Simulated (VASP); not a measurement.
# Si8NO14 (a cell with a defect) in VASP: further runs

Si8NO14 (a cell with a defect) is run at these levels: PBE+D3(BJ); tasks: single point.

All numbers are computed with VASP 6.6.1; they aren't measurements. Logs are shortened: lines on timing, memory, paths and dates and some standing lists are left out, and cuts for length are marked.

**1. The cell of the first run**

The cell holds a defect, 23 atoms: a = 5.833 Å, b = 5.833 Å, c = 5.295 Å, α = 90.00°, β = 90.00°, γ = 90.00°.

**2. Single point, PBE+D3(BJ)**

Input file INCAR:

```
PREC     = Accurate       # precision mode
ENCUT    = 520            # plane-wave cutoff, eV
EDIFF    = 1E-6           # SCF threshold, eV
ISMEAR   = 0              # smearing method
SIGMA    = 0.02           # smearing width, eV
LREAL    = Auto         
LASPH    = T              # aspherical terms in the spheres
NELM     = 60             # most SCF steps
ALGO     = Normal         # electronic algorithm
ISIF     = 2              # what is computed and relaxed
LWAVE    = F              # write WAVECAR
LCHARG   = F              # write CHGCAR
GGA      = PE             # functional
IVDW     = 12             # dispersion correction
NELECT   = 120.0        
NBANDS   = 78             # bands
```

Input file KPOINTS:

```
Automatic mesh
0
Gamma
  3 3 3
```

Input file POSCAR:

```
Si8NO14
1.0
   -4.1246000000     -4.1246000000      0.0000000000
    4.1246000000     -4.1246000000      0.0000000000
    0.0000000000      0.0000000000      5.2948000000
Si O N
8 14 1
Direct
    0.5000000000      0.4981854706     -0.0017019499
    0.0000000000      0.5219406425      0.2500000000
    0.5000000000      0.4981854706      0.5017019499
    0.0000000000      0.4499636341      0.7500000000
    0.0000000000      0.0237326118      0.0183653295
    0.5000000000     -0.0113842599      0.2500000000
    0.0000000000      0.0237326118      0.4816346705
    0.5000000000     -0.0051244614      0.7500000000
    0.1911569941      0.5155277475     -0.0075708179
    0.0000000000      0.2179058176      0.2500000000
    0.8088430059      0.5155277475     -0.0075708179
    0.0000000000      0.8182900017      0.2500000000
    0.1911569941      0.5155277475      0.5075708179
    0.8088430059      0.5155277475      0.5075708179
    0.6988655251     -0.0117320054      0.0008606836
    0.5000000000      0.6878326690      0.2500000000
    0.3011344749     -0.0117320054      0.0008606836
    0.5000000000      0.2987319005      0.2500000000
    0.6988655251     -0.0117320054      0.4991393164
    0.5000000000      0.6932732572      0.7500000000
    0.3011344749     -0.0117320054      0.4991393164
    0.5000000000      0.2998210739      0.7500000000
    0.0000000000      1.1640305916      0.7500000000
```

Potentials or basis: VASP PAW PBE potentials, release 64 (Si, O, N).

Command:

```console
> cat potpaw_PBE.64/Si/POTCAR potpaw_PBE.64/O/POTCAR potpaw_PBE.64/N/POTCAR > POTCAR
> mpirun -np 1 vasp_std > vasp.out
```

OUTCAR:

```text
PREC = Accurate
   ENCUT = 520
   EDIFF = 1E-6
   ISMEAR = 0
   LREAL = Auto
   LASPH = T
   NELM = 60
   ISIF = 2
   GGA = PE
   IVDW = 12
   NELECT = 120.0
 IVDW          = 12

 ion  position               nearest neighbor table
   1  0.500  0.498  0.998-  16 1.73  20 1.74  22 1.75  18 1.77   9 1.80  11 1.80   3 2.63   3 2.67

   2  0.000  0.522  0.250-  12 1.73  11 1.76   9 1.76  13 1.76  14 1.76  10 1.77   4 2.68   4 2.68

   3  0.500  0.498  0.502-  16 1.73  20 1.74  22 1.75  18 1.77  13 1.80  14 1.80   1 2.63   1 2.67

   4  0.000  0.450  0.750-  23 1.67  11 1.74  13 1.74  14 1.74   9 1.74   2 2.68   2 2.68   5 2.86
                             7 2.86
   5  0.000  0.024  0.018-  23 1.64  10 1.67  12 1.71  17 1.77  15 1.77   7 2.45   7 2.84   4 2.86

   6  0.500  0.989  0.250-  16 1.75  15 1.76  17 1.76  19 1.76  21 1.76  18 1.81   8 2.65   8 2.65

   7  0.000  0.024  0.482-  23 1.64  10 1.67  12 1.71  21 1.77  19 1.77   5 2.45   5 2.84   4 2.86

   8  0.500  0.995  0.750-  20 1.76  17 1.76  19 1.76  15 1.76  21 1.76  22 1.78   6 2.65   6 2.65

   9  0.191  0.516  0.992-   4 1.74   2 1.76   1 1.80
  10  0.000  0.218  0.250-   5 1.67   7 1.67   2 1.77
  11  0.809  0.516  0.992-   4 1.74   2 1.76   1 1.80
  12  0.000  0.818  0.250-   5 1.71   7 1.71   2 1.73
  13  0.191  0.516  0.508-   4 1.74   2 1.76   3 1.80
  14  0.809  0.516  0.508-   4 1.74   2 1.76   3 1.80
  15  0.699  0.988  0.001-   6 1.76   8 1.76   5 1.77
  16  0.500  0.688  0.250-   1 1.73   3 1.73   6 1.75
  17  0.301  0.988  0.001-   6 1.76   8 1.76   5 1.77
  18  0.500  0.299  0.250-   1 1.77   3 1.77   6 1.81
  19  0.699  0.988  0.499-   6 1.76   8 1.76   7 1.77
  20  0.500  0.693  0.750-   1 1.74   3 1.74   8 1.76
  21  0.301  0.988  0.499-   6 1.76   8 1.76   7 1.77
  22  0.500  0.300  0.750-   1 1.75   3 1.75   8 1.78
  23  0.000  0.164  0.750-   5 1.64   7 1.64   4 1.67

  LATTYP: Found a simple tetragonal cell.
 ALAT       =     5.8330652594
 C/A-ratio  =     0.9077217148

  Lattice vectors:

 A1 = (  -4.1246000000,  -4.1246000000,   0.0000000000)
 A2 = (   4.1246000000,  -4.1246000000,   0.0000000000)
 A3 = (   0.0000000000,   0.0000000000,   5.2948000000)

Analysis of symmetry for initial positions (statically):
=====================================================================
 Subroutine PRICEL returns:
 Original cell was already a primitive cell.

 Routine SETGRP: Setting up the symmetry group for a
 simple tetragonal supercell.

 Subroutine GETGRP returns: Found  4 space group operations
 (whereof  2 operations were pure point group operations)
 out of a pool of 16 trial point group operations.

The static configuration has the point symmetry C_1h.
 The point group associated with its full space group is C_2v.

Analysis of symmetry for dynamics (positions and initial velocities):
=====================================================================
 Subroutine PRICEL returns:
 Original cell was already a primitive cell.

 Routine SETGRP: Setting up the symmetry group for a
 simple tetragonal supercell.

 Subroutine GETGRP returns: Found  4 space group operations
 (whereof  2 operations were pure point group operations)
 out of a pool of 16 trial point group operations.

The dynamic configuration has the point symmetry C_1h.
 The point group associated with its full space group is C_2v.

 Subroutine INISYM returns: Found  4 space group operations
 (whereof  2 operations are pure point group operations),
 and found     1 'primitive' translations

----------------------------------------------------------------------------------------

                                     Primitive cell

  volume of cell :     180.1537

  direct lattice vectors                    reciprocal lattice vectors
    -4.124600000 -4.124600000  0.000000000    -0.121223876 -0.121223876  0.000000000
     4.124600000 -4.124600000  0.000000000     0.121223876 -0.121223876  0.000000000
     0.000000000  0.000000000  5.294800000     0.000000000  0.000000000  0.188864546

  length of vectors
     5.833065259  5.833065259  5.294800000     0.171436450  0.171436450  0.188864546

  position of ions in fractional coordinates (direct lattice)
     0.500000000  0.498185471  0.998298050
     0.000000000  0.521940642  0.250000000
     0.500000000  0.498185471  0.501701950
     0.000000000  0.449963634  0.750000000
     0.000000000  0.023732612  0.018365329
     0.500000000  0.988615740  0.250000000
[... 15 lines left out ...]
     0.500000000  0.299821074  0.750000000
     0.000000000  0.164030592  0.750000000

  ion indices of the primitive-cell ions
   primitive index   ion index
                 1           1
                 2           2
                 3           3
                 4           4
                 5           5
                 6           6
[... 15 lines left out ...]
                22          22
                23          23

----------------------------------------------------------------------------------------

 KPOINTS: Automatic mesh

Automatic generation of k-mesh.
 Grid dimensions read from file:
 generate k-points for:    3    3    3

 Generating k-lattice:

  Cartesian coordinates                     Fractional coordinates (reciprocal lattice)
    -0.040407959 -0.040407959  0.000000000     0.333333333  0.000000000  0.000000000
     0.040407959 -0.040407959  0.000000000     0.000000000  0.333333333  0.000000000
     0.000000000  0.000000000  0.062954849     0.000000000  0.000000000  0.333333333

  Length of vectors
     0.057145483  0.057145483  0.062954849

  Shift w.r.t. Gamma in fractional coordinates (k-lattice)
     0.000000000  0.000000000  0.000000000

 Subroutine IBZKPT returns following result:
 ===========================================

 Found      8 irreducible k-points:

 Following reciprocal coordinates:
            Coordinates               Weight
  0.000000  0.000000  0.000000      1.000000
  0.333333  0.000000  0.000000      2.000000
  0.000000  0.333333  0.000000      2.000000
  0.333333  0.333333  0.000000      4.000000
  0.000000  0.000000  0.333333      2.000000
  0.333333  0.000000  0.333333      4.000000
  0.000000  0.333333  0.333333      4.000000
  0.333333  0.333333  0.333333      8.000000
   k-points           NKPTS =      8   k-points in BZ     NKDIM =      8   number of bands    NBANDS=     78
   number of dos      NEDOS =    301   number of ions     NIONS =     23
   total plane-waves  NPLWV =  92160
   dimension x,y,z NGX =    48 NGY =   48 NGZ =   40
   dimension x,y,z NGXF=    96 NGYF=   96 NGZF=   80
   ions per type =               8  14   1
   NGX,Y,Z   is equivalent  to a cutoff of  13.68, 13.68, 12.56 a.u.
   NGXF,Y,Z  is equivalent  to a cutoff of  27.36, 27.36, 25.12 a.u.
 SYSTEM =  unknown system
   PREC   = accura    normal or accurate (medium, high low for compatibility)
   ISTART =      0    job   : 0-new  1-cont  2-samecut
   ICHARG =      2    charge: 1-file 2-atom 10-const
   ISPIN  =      1    spin polarized calculation?
   LNONCOLLINEAR =      F non collinear calculations
   LSORBIT =      F    spin-orbit coupling
   LASPH  =      T    aspherical Exc in radial PAW
   ENCUT  =  520.0 eV  38.22 Ry    6.18 a.u.  10.85 10.85  9.84*2*pi/ulx,y,z
   NELM   =     60;   NELMIN=  2; NELMDL= -5     # of ELM steps
   EDIFF  = 0.1E-05   stopping-criterion for ELM
   LREAL  =      T    real-space projection
   EDIFFG = 0.1E-04   stopping-criterion for IOM
   NSW    =      0    number of steps for IOM
[... 5 lines left out ...]
   TEBEG  =    0.0;   TEEND  =   0.0 temperature during run
   PSTRESS=    0.0 pullay stress
   NELECT =     120.0000    total number of electrons
   NUPDOWN=      -1.0000    fix difference up-down
   EMIN   =  10.00;   EMAX   =-10.00  energy-range for DOS
   EFERMI =   0.00;   METHOD = LEGACY
   ISMEAR =     0;   SIGMA  =   0.02  broadening in eV -4-tet -1-fermi 0-gaus
   EFERMI_NEDOS =   21; number of points for ismear=-14 and -15
   IALGO  =     38    algorithm
   IMIX   =      4    mixing-type and parameters
     AMIX     =   0.40;   BMIX     =  1.00
     AMIX_MAG =   1.60;   BMIX_MAG =  1.00
  volume/ion in A,a.u.               =       7.83        52.86
  Fermi-wavevector in a.u.,A,eV,Ry     =   1.429730  2.701799 27.812066  2.044129
  Thomas-Fermi vector in A             =   2.549652
   LORBIT       =      0    0 simple, 1 ext, 2 COOP (PROOUT), +10 PAW based schemes
   GGA     = PE    functional components
   LHFCALC =     F    Hartree Fock is set to
   AEXX    =    0.0000 exact exchange contribution
   IVDW    =    12    specifies the selected vdW correction
   LEPSILON=     F    determine dielectric tensor
   LRPA    =     F    only Hartree local field effects (RPA)
 non-spin polarized calculation
 Gauss-broadening in eV      SIGMA  =   0.02
  energy-cutoff  :      520.00
  volume of cell :      180.15
 maximum number of plane-waves:      4869
 NGX is ok and might be reduce to    48

 number of electron     119.9999979 magnetization

 Free energy of the ion-electron system (eV)
  ---------------------------------------------------
  ext. energy  EPLUGINS =         0.00000000
  ---------------------------------------------------
  free energy    TOTEN  =      -184.21359562 eV

  energy without entropy =     -184.21359562  energy(sigma->0) =     -184.21359562

 E-fermi :   8.9600     XC(G=0): -12.1384

 val. band max:        8.8204886079   @ k =   0.0000   0.0000   0.0000
 cond. band min:      11.2008713512   @ k =   0.0000   0.0000   0.0000
 fundamental gap:      2.3803827433
 Fermi energy:         8.9600418439

 k-point     1 :       0.0000    0.0000    0.0000
  band No.  band energies     occupation
      1     -14.3394      2.00000
      2     -12.8209      2.00000
      3     -12.5048      2.00000
      4     -11.5973      2.00000
      5     -11.5131      2.00000
      6     -11.2828      2.00000
[... 64 lines left out ...]
     71      18.0558      0.00000
     72      18.5200      0.00000
[... 523 lines left out ...]
     71      18.7549      0.00000
     72      18.9383      0.00000
 [bands above 72 left out]

------------------------ aborting loop because EDIFF is reached ----------------------------------------

 Edisp (eV)   -5.74018

 E8    (eV) :    -1.9878

  FORCE on cell =-STRESS in cart. coord.  units (eV):
  Direction    XX          YY          ZZ          XY          YZ          ZX
  --------------------------------------------------------------------------------------
  -------------------------------------------------------------------------------------
  Total       4.68222     4.68222    15.31024    -5.80198     0.00000     0.00000
  in kB      41.64082    41.64082   136.15998   -51.59930     0.00000     0.00000
  external pressure =       73.15 kB  Pullay stress =        0.00 kB

 VOLUME and BASIS-vectors are now :
 -----------------------------------------------------------------------------
  energy-cutoff  :      520.00
  volume of cell :      180.15
      direct lattice vectors                 reciprocal lattice vectors
    -4.124600000 -4.124600000  0.000000000    -0.121223876 -0.121223876  0.000000000
     4.124600000 -4.124600000  0.000000000     0.121223876 -0.121223876  0.000000000
     0.000000000  0.000000000  5.294800000     0.000000000  0.000000000  0.188864546

 POSITION                                       TOTAL-FORCE (eV/Angst)
 -----------------------------------------------------------------------------------
     -0.00748     -4.11712      5.28579         0.021696     -0.021696     -0.003520
      2.15280     -2.15280      1.32370         0.013798     -0.013798      0.000000
     -0.00748     -4.11712      2.65641         0.021696     -0.021696      0.003520
      1.85592     -1.85592      3.97110        -0.025751      0.025751      0.000000
      0.09789     -0.09789      0.09724         0.001558     -0.001558     -0.051453
      2.01534     -6.13994      1.32370        -0.017285      0.017285      0.000000
[... 15 lines left out ...]
     -0.82566     -3.29894      3.97110        -0.014324      0.014324      0.000000
      0.67656     -0.67656      3.97110         0.001486     -0.001486      0.000000
 -----------------------------------------------------------------------------------
    total drift:                               -0.000167      0.000167     -0.000002

  FREE ENERGIE OF THE ION-ELECTRON SYSTEM (eV)
  ---------------------------------------------------
  free  energy   TOTEN  =      -189.9537789336 eV

  energy  without entropy=     -189.9537789336  energy(sigma->0) =     -189.95377893
```

Wall time 4.5 min (1 thread of Oxide Virtual Turin-like, shared host); peak memory 0.28 GiB.

What came out:

```yaml
Free_energy: -189.9538 eV
Largest_force: 0.052 eV/Å
Dispersion_energy_per_atom: -0.250 eV
```

Forces on the atoms (eV/Å):
```
Si   0.022 -0.022 -0.004
Si   0.014 -0.014  0.000
Si   0.022 -0.022  0.004
Si  -0.026  0.026  0.000
Si   0.002 -0.002 -0.051
Si  -0.017  0.017  0.000
Si   0.002 -0.002  0.051
Si  -0.016  0.016  0.000
O   -0.018 -0.003 -0.002
O    0.025 -0.025  0.000
O    0.003  0.018 -0.002
O   -0.023  0.023  0.000
O   -0.018 -0.003  0.002
O    0.003  0.018  0.002
O   -0.002 -0.019 -0.005
O    0.007 -0.007  0.000
O    0.019  0.002 -0.005
O   -0.018  0.018  0.000
O   -0.002 -0.019  0.005
O    0.016 -0.016  0.000
O    0.019  0.002  0.005
O   -0.014  0.014  0.000
N    0.001 -0.001  0.000
```

Levels at points of the mesh, in eV from the Fermi level:
```
           k point  band 58  band 59  band 60  band 61  band 62  band 63
(0.00, 0.00, 0.00)    -1.78    -1.24    -0.14     2.24     5.68     5.91
```

Caveat: the cell carries a net charge on a neutralising background, which shifts energy and pressure; the cell is charged against a uniform background, so pressure and absolute levels hang on convention.

**3. Single point, PBE+D3(BJ)**

Input file INCAR:

```
PREC = Accurate ; ENCUT = 520
EDIFF = 1E-7 ; ISMEAR = 0
SIGMA = 0.02 ; LREAL = Auto
LASPH = T ; NELM = 60
ALGO = Normal ; ISIF = 2
LWAVE = F ; LCHARG = F
GGA = PE ; IVDW = 12
NELECT = 120.0 ; NBANDS = 78
```

KPOINTS is that of step 2.

Input file POSCAR:

```
Si8NO14
1.0
   -4.1246000000     -4.1246000000      0.0000000000
    4.1246000000     -4.1246000000      0.0000000000
    0.0000000000      0.0000000000      5.2948000000
Si O N
8 14 1
Direct
    0.5000000000      0.4981855210     -0.0017018584
    0.0000000000      0.5219405518      0.2500000000
    0.5000000000      0.4981855210      0.5017018584
    0.0000000000      0.4499636328      0.7500000000
    0.0000000000      0.0237327256      0.0183653774
    0.5000000000     -0.0113843767      0.2500000000
    0.0000000000      0.0237327256      0.4816346226
    0.5000000000     -0.0051243757      0.7500000000
    0.1911569607      0.5155278088     -0.0075708242
    0.0000000000      0.2179057363      0.2500000000
    0.8088430393      0.5155278088     -0.0075708242
    0.0000000000      0.8182900160      0.2500000000
    0.1911569607      0.5155278088      0.5075708242
    0.8088430393      0.5155278088      0.5075708242
    0.6988655870     -0.0117320467      0.0008606557
    0.5000000000      0.6878327595      0.2500000000
    0.3011344130     -0.0117320467      0.0008606557
    0.5000000000      0.2987319983      0.2500000000
    0.6988655870     -0.0117320467      0.4991393443
    0.5000000000      0.6932732871      0.7500000000
    0.3011344130     -0.0117320467      0.4991393443
    0.5000000000      0.2998210736      0.7500000000
    0.0000000000      1.1640306939      0.7500000000
```

Potentials or basis: VASP PAW PBE potentials, release 64 (Si, O, N).

Command:

```console
> cat potpaw_PBE.64/Si/POTCAR potpaw_PBE.64/O/POTCAR potpaw_PBE.64/N/POTCAR > POTCAR
> mpirun -np 1 vasp_std > vasp.out
```

Wall time 5.8 min (1 thread of Oxide Virtual Turin-like, shared host); peak memory 0.29 GiB.

The run converged. Its results:

* Free energy: -189.9538 eV
* Largest force: 0.052 eV/Å
* Dispersion energy per atom: -0.250 eV

Forces in eV/Å, atoms in the order of the input:
```
Si   0.022 -0.022 -0.004
Si   0.014 -0.014  0.000
Si   0.022 -0.022  0.004
Si  -0.026  0.026  0.000
Si   0.002 -0.002 -0.051
Si  -0.017  0.017  0.000
Si   0.002 -0.002  0.051
Si  -0.016  0.016  0.000
O   -0.018 -0.003 -0.002
O    0.025 -0.025  0.000
O    0.003  0.018 -0.002
O   -0.023  0.023  0.000
O   -0.018 -0.003  0.002
O    0.003  0.018  0.002
O   -0.002 -0.019 -0.005
O    0.007 -0.007  0.000
O    0.019  0.002 -0.005
O   -0.018  0.018  0.000
O   -0.002 -0.019  0.005
O    0.016 -0.016  0.000
O    0.019  0.002  0.005
O   -0.014  0.014  0.000
N    0.001 -0.001  0.000
```

Levels at points of the mesh, in eV from the Fermi level:
| k point | band 58 | band 59 | band 60 | band 61 | band 62 | band 63 |
| --- | --- | --- | --- | --- | --- | --- |
| (0.00, 0.00, 0.00) | -1.78 | -1.24 | -0.14 | 2.24 | 5.68 | 5.92 |

Caveat: the cell carries a net charge on a neutralising background, which shifts energy and pressure; the cell is charged against a uniform background, so pressure and absolute levels hang on convention.

[end of part 1 of 2]
